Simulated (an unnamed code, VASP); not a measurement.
**One calculation of ZnSe, two programs**

```
CELL_PARAMETERS angstrom
0.00000 2.83400 2.83400
2.83400 0.00000 2.83400
2.83400 2.83400 0.00000
ATOMIC_POSITIONS crystal
Zn 0.00000 0.00000 0.00000
Se 0.25000 0.25000 0.25000
```

Alike in both runs: task relaxation of cell and atoms; functional LDA; k mesh 8 × 8 × 8; occupations gaussian, width 0.02 eV; no spin polarisation.

|  | VASP | unnamed code |
| --- | --- | --- |
| version | VASP 6.6.1 | unnamed code |
| potentials or method | VASP PAW LDA potentials, release 64 (Zn, Se), cutoff 500 eV | scalar-relativistic, plane waves, PAW |
| valence electrons in the cell | 18 | 28 |

The unnamed code gave:

```
gap on the k mesh at the Fermi level, each at its own relaxed structure (eV) : 1.25
relaxed volume (Å³/atom)                                                     : 21.57
relaxed cell length with the largest relative difference (Å)                 : 3.937
```

Problem. Estimate VASP's values.

Solution. gap on the k mesh at the Fermi level, each at its own relaxed structure (eV): 1.27; relaxed volume (Å³/atom): 21.68; relaxed cell length with the largest relative difference (Å): 3.943.

LDA's correlation is that of Perdew and Zunger in VASP and of Perdew and Wang (1992) in the unnamed code. VASP's potentials hold 18 valence electrons a cell and the unnamed code's 28, so a difference there can come from the potentials and not from the codes.

Time and hardware:

|  | VASP | unnamed code |
| --- | --- | --- |
| wall time | not given | 8.1 s |
| run on | 1 core | 2 threads |
| processor | Intel Xeon Platinum 8488C (Sapphire Rapids) | Intel Xeon 6975P-C (Granite Rapids) |
| launch command | `mpirun -np 1 vasp_std > vasp.out` | `dft run input.yaml --threads 2 --pin off --max-ram 5120MiB --backend cpu --events-out ev --progress --plain --runs-dir out` |

Each run was timed once on a shared host, so it is rough. The unnamed code's time covers its whole relaxation, of 5 steps. The unnamed code was a development build.
